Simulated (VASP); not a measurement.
# Al2W3 (I4/mmm) in VASP: relaxation of cell and atoms with PBE

Aim: the relaxation of cell and atoms of Al2W3 with PBE.

Everything below comes from runs of VASP 6.6.1. Logs are shortened: lines on timing, memory, paths and dates and some standing lists are left out, and cuts for length are marked.

## (1) The cell of the first run

The structure is tetragonal, space group I4/mmm (No. 139). The conventional cell has a = 3.170 Å, b = 3.170 Å, c = 15.840 Å, α = 90.00°, β = 90.00°, γ = 90.00°. Within 3.6 Å of Al (site symmetry 4mm) lie 8 Al at 2.74 to 3.17 Å and 6 W at 2.74 to 3.17 Å. W (site symmetry 4/mmm) has 12 W at 2.74 to 3.17 Å and 2 Al at 3.17 Å within 3.6 Å. Within 3.6 Å of W (site symmetry 4mm) lie 5 Al at 2.74 to 3.17 Å and 9 W at 2.74 to 3.17 Å.

## (2) Relaxation of cell and atoms, PBE

INCAR reads:

```
SYSTEM = Al2W3
ALGO     = Fast           ! electronic algorithm
EDIFF    = 1E-6           ! SCF threshold, eV
EDIFFG   = -0.08          ! ionic threshold
ENCUT    = 600            ! plane-wave cutoff, eV
GGA      = PE             ! functional
IBRION   = 2              ! ionic algorithm
ISIF     = 3              ! what is computed and relaxed
ISMEAR   = 0              ! smearing method
LASPH    = .True.         ! aspherical terms in the spheres
LCHARG   = .False.        ! write CHGCAR
LREAL    = .False.        ! projectors in reciprocal space
LWAVE    = .False.        ! write WAVECAR
NELM     = 60             ! most SCF steps
NSW      = 36             ! ionic steps
PREC     = Accurate       ! precision mode
SIGMA    = 0.2            ! smearing width, eV
```

KPOINTS reads:

```
k-points
0
Gamma
  7 7 7
  0 0 0
```

POSCAR reads:

```
Al2W3
1.0
   -1.5850000000      1.5850000000      7.9200000000
    1.5850000000     -1.5850000000      7.9200000000
    1.5850000000      1.5850000000     -7.9200000000
Al W
2 3
Direct
    0.2000000000      0.2000000000      0.0000000000
    0.8000000000      0.8000000000      0.0000000000
    0.0000000000      0.0000000000      0.0000000000
    0.4000000000      0.4000000000      0.0000000000
    0.6000000000      0.6000000000      0.0000000000
```

Potentials or basis: VASP PAW PBE potentials, release 64 (Al, W_sv).

On the command line:

```console
> cat potpaw_PBE.64/Al/POTCAR potpaw_PBE.64/W_sv/POTCAR > POTCAR
> mpirun -np 1 vasp_std > vasp.out
```

OUTCAR:

```text
SYSTEM = Al2W3
   EDIFF = 1E-6
   EDIFFG = -0.08
   ENCUT = 600
   GGA = PE
   IBRION = 2
   ISIF = 3
   ISMEAR = 0
   LASPH = .True.
   LREAL = .False.
   NELM = 60
   NSW = 36
   PREC = Accurate

 ion  position               nearest neighbor table
   1  0.200  0.200  0.000-   2 2.74   2 2.74   2 2.74   2 2.74   5 2.74   5 2.74   5 2.74   5 2.74
                             4 3.17   3 3.17
   2  0.800  0.800  0.000-   1 2.74   1 2.74   1 2.74   1 2.74   4 2.74   4 2.74   4 2.74   4 2.74
                             5 3.17   3 3.17
   3  0.000  0.000  0.000-   5 2.74   5 2.74   5 2.74   4 2.74   5 2.74   4 2.74   4 2.74   4 2.74
                             1 3.17   2 3.17
   4  0.400  0.400  0.000-   3 2.74   3 2.74   3 2.74   2 2.74   3 2.74   2 2.74   2 2.74   2 2.74
                             1 3.17   5 3.17
   5  0.600  0.600  0.000-   1 2.74   1 2.74   1 2.74   3 2.74   1 2.74   3 2.74   3 2.74   3 2.74
                             2 3.17   4 3.17

  LATTYP: Found a body centered tetragonal cell.
 ALAT       =     3.1700000000
 C/A-ratio  =     4.9968454259

  Lattice vectors:

 A1 = (  -1.5850000000,   1.5850000000,   7.9200000000)
 A2 = (   1.5850000000,  -1.5850000000,   7.9200000000)
 A3 = (   1.5850000000,   1.5850000000,  -7.9200000000)

Analysis of symmetry for initial positions (statically):
=====================================================================
 Subroutine PRICEL returns:
 Original cell was already a primitive cell.

 Routine SETGRP: Setting up the symmetry group for a
 body centered tetragonal supercell.

 Subroutine GETGRP returns: Found 16 space group operations
 (whereof 16 operations were pure point group operations)
 out of a pool of 16 trial point group operations.

The static configuration has the point symmetry D_4h.

Analysis of symmetry for dynamics (positions and initial velocities):
=====================================================================
 Subroutine PRICEL returns:
 Original cell was already a primitive cell.

 Routine SETGRP: Setting up the symmetry group for a
 body centered tetragonal supercell.

 Subroutine GETGRP returns: Found 16 space group operations
 (whereof 16 operations were pure point group operations)
 out of a pool of 16 trial point group operations.

The dynamic configuration has the point symmetry D_4h.

 Subroutine INISYM returns: Found 16 space group operations
 (whereof 16 operations are pure point group operations),
 and found     1 'primitive' translations

----------------------------------------------------------------------------------------

                                     Primitive cell

  volume of cell :      79.5873

  direct lattice vectors                    reciprocal lattice vectors
[... 103 lines left out ...]
   PSTRESS=    0.0 pullay stress
   NELECT =      48.0000    total number of electrons
   NUPDOWN=      -1.0000    fix difference up-down
   EMIN   =  10.00;   EMAX   =-10.00  energy-range for DOS
   EFERMI =   0.00;   METHOD = LEGACY
   ISMEAR =     0;   SIGMA  =   0.20  broadening in eV -4-tet -1-fermi 0-gaus
   EFERMI_NEDOS =   21; number of points for ismear=-14 and -15
   IALGO  =     68    algorithm
   IMIX   =      4    mixing-type and parameters
     AMIX     =   0.40;   BMIX     =  1.00
     AMIX_MAG =   1.60;   BMIX_MAG =  1.00
  volume/ion in A,a.u.               =      15.92       107.42
  Fermi-wavevector in a.u.,A,eV,Ry     =   1.383165  2.613803 26.029926  1.913146
  Thomas-Fermi vector in A             =   2.507788
   LORBIT       =      0    0 simple, 1 ext, 2 COOP (PROOUT), +10 PAW based schemes
   GGA     = PE    functional components
   LHFCALC =     F    Hartree Fock is set to
   AEXX    =    0.0000 exact exchange contribution
   IVDW    =     0    specifies the selected vdW correction
   LEPSILON=     F    determine dielectric tensor
   LRPA    =     F    only Hartree local field effects (RPA)
 conjugate gradient relaxation of ions
 non-spin polarized calculation
 RMM-DIIS sequential band-by-band and
 Gauss-broadening in eV      SIGMA  =   0.20
  energy-cutoff  :      600.00
  volume of cell :       79.59
 maximum number of plane-waves:      2678
 NGX is ok and might be reduce to    70

--------------------------------------- Ionic step        1  -------------------------------------------

 number of electron      47.9999999 magnetization

 Free energy of the ion-electron system (eV)
  ---------------------------------------------------
  ext. energy  EPLUGINS =         0.00000000
  ---------------------------------------------------
  free energy    TOTEN  =       -46.31162225 eV

  energy without entropy =      -46.23445311  energy(sigma->0) =      -46.27303768

------------------------ aborting loop because EDIFF is reached ----------------------------------------

  FORCE on cell =-STRESS in cart. coord.  units (eV):
  Direction    XX          YY          ZZ          XY          YZ          ZX
  --------------------------------------------------------------------------------------
  -------------------------------------------------------------------------------------
  Total        0.1688809      0.1688809     -4.0439492      0.0000000     -0.0000000      0.0000000
  in kB        3.3997544      3.3997544    -81.4090284      0.0000000     -0.0000000      0.0000000
  external PRESSURE =     -24.8698399 kB  Pullay stress =       0.0000000 kB
[... 26 lines left out ...]
--------------------------------------- Ionic step        2  -------------------------------------------

 number of electron      47.9999999 magnetization

 E-fermi :  10.0871     XC(G=0): -12.4975

 val. band max:       10.0682941918   @ k =   0.4286   0.4286  -0.0000
 cond. band min:      10.0881023815   @ k =  -0.1429  -0.1429   0.1429
 fundamental gap:      0.0198081897
 Fermi energy:        10.0871013094

 k-point     1 :       0.0000    0.0000    0.0000
  band No.  band energies     occupation
      1     -63.6859      2.00000
      2     -63.4207      2.00000
      3     -63.3936      2.00000
      4     -28.1518      2.00000
      5     -28.0529      2.00000
      6     -28.0529      2.00000
[... 968 lines left out ...]
--------------------------------------- Ionic step        8  -------------------------------------------

 number of electron      48.0000000 magnetization

 Free energy of the ion-electron system (eV)
  ---------------------------------------------------
  ext. energy  EPLUGINS =         0.00000000
  ---------------------------------------------------
  free energy    TOTEN  =       -46.42241234 eV

  energy without entropy =      -46.38115614  energy(sigma->0) =      -46.40178424

 E-fermi :   9.7609     XC(G=0): -12.3847

 val. band max:        9.7288021288   @ k =  -0.4286   0.4286   0.0000
 cond. band min:       9.7611326288   @ k =  -0.4286  -0.4286   0.1429
 fundamental gap:      0.0323305001
 Fermi energy:         9.7608655409

 k-point     1 :       0.0000    0.0000    0.0000
  band No.  band energies     occupation
      1     -64.0602      2.00000
      2     -63.7845      2.00000
      3     -63.7661      2.00000
      4     -28.4687      2.00000
      5     -28.3988      2.00000
      6     -28.3988      2.00000
[... 767 lines left out ...]
  FREE ENERGIE OF THE ION-ELECTRON SYSTEM (eV)
  ---------------------------------------------------
  free  energy   TOTEN  =       -46.4224123354 eV

  energy  without entropy=      -46.3811561422  energy(sigma->0) =      -46.40178424

 reached required accuracy - stopping structural energy minimisation
```

CONTCAR:

```text
Al2W3
   1.00000000000000
    -1.6112782862136801    1.6112782862136801    7.5627489871397362
     1.6112782862136801   -1.6112782862136801    7.5627489871397362
     1.6112782862136801    1.6112782862136801   -7.5627489871397362
  Al              W
     2     3
Direct
     0.1999631994260722    0.1999631994260722    0.0000000000000000
     0.8000368005739276    0.8000368005739276    1.0000000000000000
     0.0000000000000000    0.0000000000000000    0.0000000000000000
     0.3994237688707228    0.3994237688707228    0.0000000000000000
     0.6005762311292773    0.6005762311292773    0.0000000000000000

  0.00000000E+00  0.00000000E+00  0.00000000E+00
  0.00000000E+00  0.00000000E+00  0.00000000E+00
  0.00000000E+00  0.00000000E+00  0.00000000E+00
  0.00000000E+00  0.00000000E+00  0.00000000E+00
  0.00000000E+00  0.00000000E+00  0.00000000E+00
```

Wall time 53 min (1 thread of AMD EPYC 9R45 (Zen 5), shared host); peak memory 0.75 GiB.

Results:

- Free energy: -46.4224 eV
- Relaxed volume: 15.71 Å³/atom
- Relaxed cell: a = 7.899 Å, b = 7.899 Å, c = 7.899 Å, α = 156.46°, β = 156.46°, γ = 33.54°
- Space group after relaxing (to 0.1 Å): I4/mmm (No. 139)
- Energy gained by relaxing: 22.2 meV/atom
- Ionic steps: 8
- Pressure after relaxing: -0.1 GPa
- Largest force after relaxing: 0.058 eV/Å
- Band gap on the k mesh: zero (bands 24 and 25 overlap by 0.98 eV)

Forces on the atoms (eV/Å):
```
Al   0.000  0.000  0.058
Al   0.000  0.000 -0.058
W    0.000  0.000  0.000
W    0.000  0.000 -0.031
W    0.000  0.000  0.031
```

Stress tensor (GPa, compression positive):
```
 0.03  0.00  0.00
 0.00  0.03  0.00
 0.00  0.00 -0.38
```

The path:
```csv
step,energy change (eV),largest force (eV/Å),pressure (GPa),volume (Å³)
1,0.0000,0.2161,-2.49,79.59
2,-0.0625,0.2524,5.62,76.73
3,-0.0682,0.1874,3.78,77.33
4,-0.1076,0.2021,0.60,78.36
5,-0.1078,0.1958,0.76,78.30
6,-0.1098,0.0935,-0.54,78.73
7,-0.1098,0.1089,-0.37,78.67
8,-0.1108,0.0577,-0.11,78.54
```

Final structure:
```
Al W
1.0
    -1.61128    1.61128    7.56275
     1.61128   -1.61128    7.56275
     1.61128    1.61128   -7.56275
Al W
2 3
Direct
  0.19996 0.19996 0.00000
  0.80004 0.80004 0.00000
  0.00000 0.00000 0.00000
  0.39942 0.39942 0.00000
  0.60058 0.60058 0.00000
```

Caveat: spin-orbit coupling is left out, which moves the levels of the heavy elements; the relaxation stopped at a loose force limit of 0.08 eV/Å, so its end isn't a converged minimum.

The gap in the log of VASP goes by the Fermi energy; the results here count the filled bands.